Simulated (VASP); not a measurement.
HfB2Br, 4 atoms in the cell. The cell holds a sheet with vacuum, 4 atoms: a = 4.380 Å, b = 4.380 Å, c = 24.965 Å, α = 90.00°, β = 90.00°, γ = 90.00°. The cell was generated, and may not be a known phase.

```yaml
Program: VASP 6.6.1
Task: single point
Functional: PBE
Potentials_or_basis: VASP PAW PBE potentials, release 64 (Hf_pv, B, Br)
Cutoff: 420 eV
k_mesh: 4 × 4 × 1
Occupations: gaussian, width 0.1 eV
Spin: no spin polarisation
Dipole_correction: yes
Further_INCAR_settings: ALGO = Normal; EDIFF = 1e-06; NBANDS = 20; NELMDL = -8
```

Potentials or basis: VASP PAW PBE potentials, release 64 (Hf_pv, B, Br).

Command:

```sh
$ cat potpaw_PBE.64/Hf_pv/POTCAR potpaw_PBE.64/B/POTCAR potpaw_PBE.64/Br/POTCAR > POTCAR
$ mpirun -np 1 vasp_std > vasp.out
```

Hardware: 1 thread of Intel(R) Xeon(R) Processor (Emerald Rapids) (shared host).

**Question.** How long does it take, and how much memory?

**Answer.** It took 75 s on 1 thread of Intel(R) Xeon(R) Processor (Emerald Rapids), on a shared host, peak memory 0.39 GiB. Counts: scf iterations 24, k points 6.
